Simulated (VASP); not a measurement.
Here is a VASP 6.6.1 calculation.

Contents of INCAR:

```
SYSTEM = Sb2Mo
PREC = Accurate ; ENCUT = 520
EDIFF = 1E-8 ; ISMEAR = -1
SIGMA = 0.05 ; LREAL = .FALSE.
LASPH = .TRUE. ; NELM = 60
ALGO = Normal ; ISIF = 2
LWAVE = .FALSE. ; LCHARG = .FALSE.
GGA = PE ; LEFG = .TRUE.
NBANDS = 19
```

Contents of KPOINTS:

```
Automatic mesh
0
G
  10 10 10
  0 0 0
```

The input POSCAR:

```
Sb2Mo
1.0
    0.0000000000      3.3002866267      3.3002866267
    3.3002866267      0.0000000000      3.3002866267
    3.3002866267      3.3002866267      0.0000000000
Mo Sb
1 2
Direct
    0.0000000000      0.0000000000      0.0000000000
    0.2500000000      0.2500000000      0.2500000000
    0.7500000000      0.7500000000      0.7500000000
```

Potentials or basis: VASP PAW PBE potentials, release 64 (Mo_sv, Sb).

Launch:

```sh
$ cat potpaw_PBE.64/Mo_sv/POTCAR potpaw_PBE.64/Sb/POTCAR > POTCAR
$ mpirun -np 1 vasp_std > vasp.out
```

**Question.** Estimate the band gap on the k mesh.

**Answer.** Zero (bands 12 and 13 overlap by 2.27 eV).

**Question.** Estimate the pressure.

**Answer.** -0.1 GPa.

Caveat: spin-orbit coupling is left out, which moves the levels of the heavy elements.

Cost: the VASP run behind this (3 atoms in its input) needed 56 s of wall time on one MPI rank of Intel Xeon (Emerald Rapids). The host was shared with other jobs, which can slow a run.
